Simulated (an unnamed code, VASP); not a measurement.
## One calculation of GeP2S4, two programs

```
CELL_PARAMETERS angstrom
-2.54906 2.54906 6.33004
2.54906 -2.54906 6.33004
2.54906 2.54906 -6.33004
ATOMIC_POSITIONS crystal
Ge 0.00000 0.00000 0.00000
P 0.39818 0.39818 0.00000
P 0.60182 0.60182 0.00000
S 0.50000 0.00000 0.50000
S 0.00000 0.50000 0.50000
S 0.24618 0.24618 0.00000
S 0.75382 0.75382 0.00000
```

Alike in both runs: functional PBE; k mesh 6 × 6 × 6; occupations gaussian, width 0.1 eV; no spin polarisation.

The unnamed code relaxed the structure, and its values are those at the end. VASP's run is a single point on that final structure, the one shown.

```csv
,VASP,unnamed code
version,VASP 6.6.1,unnamed code
potentials or method,"VASP PAW PBE potentials, release 64 (Ge_d, P, S)","scalar-relativistic, plane waves, PAW"
plane-wave cutoff (eV),520,420
valence electrons in the cell,48,48
```

The unnamed code gave:

```
gap on the k mesh at the Fermi level (eV) : 0.11
least direct gap on the mesh (eV)         : 0.11
pressure (GPa)                            : 0.2
rms of the force components (eV/Å)        : 0.002
```

**Question.** What did VASP give for the same quantities?

**Answer.** gap on the k mesh at the Fermi level (eV): 0.11; least direct gap on the mesh (eV): 0.11; pressure (GPa): 0.0; rms of the force components (eV/Å): 0.071.

Time and hardware:

|  | unnamed code | VASP |
| --- | --- | --- |
| wall time | 112 s | not given |
| run on | 1 thread | 1 core |
| processor | Arm Neoverse V2 | Intel Xeon 8259CL |
| launch command | `dft run input.yaml --threads 1 --pin off --max-ram 2560MiB --backend cpu --events-out ev --progress --plain --runs-dir out` | `mpirun -np 1 vasp_std > vasp.out` |

Each run was timed once on a shared host, so it is rough. The unnamed code's time covers its whole relaxation, of 16 steps. The unnamed code was a development build.
